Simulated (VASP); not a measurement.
A run of VASP 6.6.1:

INCAR

```
SYSTEM = WS2
ALGO = Normal
EDIFF = 1E-6
ENCUT = 400
GGA = PE
GGA_COMPAT = .False.
ISIF = 2
ISMEAR = -1
IVDW = 12
LASPH = .True.
LCHARG = .True.
LELF = .True.
LREAL = .False.
LVHAR = .True.
LWAVE = .False.
NBANDS = 64
NELM = 120
NELMDL = -8
PREC = Accurate
SIGMA = 0.05
```

KPOINTS

```
k-points
0
Gamma
  2 2 1
  0 0 0
```

Contents of POSCAR:

```
WS2
1.0
    6.3600000000      0.0000000000      0.0000000000
   -3.1800000000      5.5079220000      0.0000000000
    0.0000000000      0.0000000000     15.1500000000
W S
4 8
Direct
   -0.0052689777     -0.0633995906      0.2268184818
   -0.0247633871      0.4320141062      0.2142970297
    0.4894676028     -0.0578258007      0.2185610561
    0.4516939433      0.4415639873      0.2375511551
    0.3534734012      0.1350600099      0.3326204620
    0.3408312843      0.1121657133      0.1212607261
    0.3639071979      0.6554559051      0.3341584158
    0.3106943606      0.5904767715      0.1237557756
    0.7965273557      0.1072999944      0.3108580858
    0.8283183625      0.0772342092      0.1101320132
    0.7983669796      0.5961050284      0.3264158416
    0.8799263599      0.6640980028      0.1157029703
```

Potentials or basis: VASP PAW PBE potentials, release 64 (W_sv, S).

The run is started by

```console
$ cat potpaw_PBE.64/W_sv/POTCAR potpaw_PBE.64/S/POTCAR > POTCAR
$ mpirun -np 1 vasp_std > vasp.out
```

Hardware: 1 thread of Intel(R) Xeon(R) Processor (Emerald Rapids) (shared host).

Problem. Estimate the wall time of this run.

Solution. Run time: 4.3 min on 1 thread of Intel(R) Xeon(R) Processor (Emerald Rapids), with other jobs on the host, peak memory 0.42 GiB. Counts: scf iterations 28, k points 4.
